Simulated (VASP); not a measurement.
**ZrS2: single point with PBE+D3(BJ)**

ZrS2:

```
CELL_PARAMETERS angstrom
1.81775 -3.14843 0.00000
0.00000 0.00000 -5.72206
11.36092 5.50975 0.00000
ATOMIC_POSITIONS crystal
Zr 0.46875 0.00000 0.12500
Zr 0.90625 0.00000 0.37500
Zr 0.34375 0.00000 0.62500
Zr 0.78125 0.00000 0.87500
S 0.26042 0.74478 0.95833
S 0.94792 0.74478 0.20833
S 0.38542 0.74478 0.45833
S 0.82292 0.74478 0.70833
S 0.98958 0.25522 0.04167
S 0.42708 0.25522 0.29167
S 0.86458 0.25522 0.54167
S 0.30208 0.25522 0.79167
```

This cell differs from its parent crystal: the part above a cut slid along it.

```yaml
Program: VASP 6.6.1
Task: single point
Functional: PBE
Dispersion: D3(BJ)
Potentials_or_basis: VASP PAW PBE potentials, release 64 (Zr_sv, S)
Cutoff: 500 eV
k_mesh: 7 × 5 × 2
Occupations: gaussian, width 0.05 eV
Spin: no spin polarisation
Dipole_correction: no
Further_INCAR_settings: ALGO = Normal; EDIFF = 1e-06; NBANDS = 60
```

- Pressure: -0.3 GPa
- Largest force: 1.121 eV/Å
- Band gap on the k mesh: 0.45 eV (least direct gap 0.74 eV)
- Dispersion energy per atom: -0.363 eV

Forces in eV/Å, atoms in the order of the input:
```
Zr   0.206  0.527 -0.043
Zr   0.019 -0.067  0.075
Zr  -0.019  0.067 -0.075
Zr  -0.206 -0.527  0.043
S    0.504 -0.986 -0.174
S    0.137  0.308  0.039
S   -0.001 -0.002  0.007
S    0.184  0.031 -0.063
S   -0.504  0.986  0.174
S   -0.184 -0.031  0.063
S    0.001  0.002 -0.007
S   -0.137 -0.308 -0.039
```

Stress tensor (GPa, compression positive):
```
-1.74  2.14  1.45
 2.14  0.88 -0.81
 1.45 -0.81 -0.16
```

Levels at points of the mesh, in eV from the valence-band top:
```
           k point  band 46  band 47  band 48  band 49  band 50  band 51
(0.00, 0.00, 0.00)    -0.65    -0.21     0.00     0.74     0.76     1.08
(0.00, 0.00, 0.50)    -0.68    -0.26    -0.03     0.74     0.86     0.97
```

Wall time 18 min on 1 thread of Intel Xeon 8259CL (shared host), peak memory 0.53 GiB.

Caveat: the cell differs from its parent crystal (the part above a cut slid along it); semilocal functionals underestimate gaps, and a narrow one can read as zero; forces of over 1 eV/Å act on the atoms, so gaps and moduli don't describe the material at rest. A k mesh can miss the band edges.
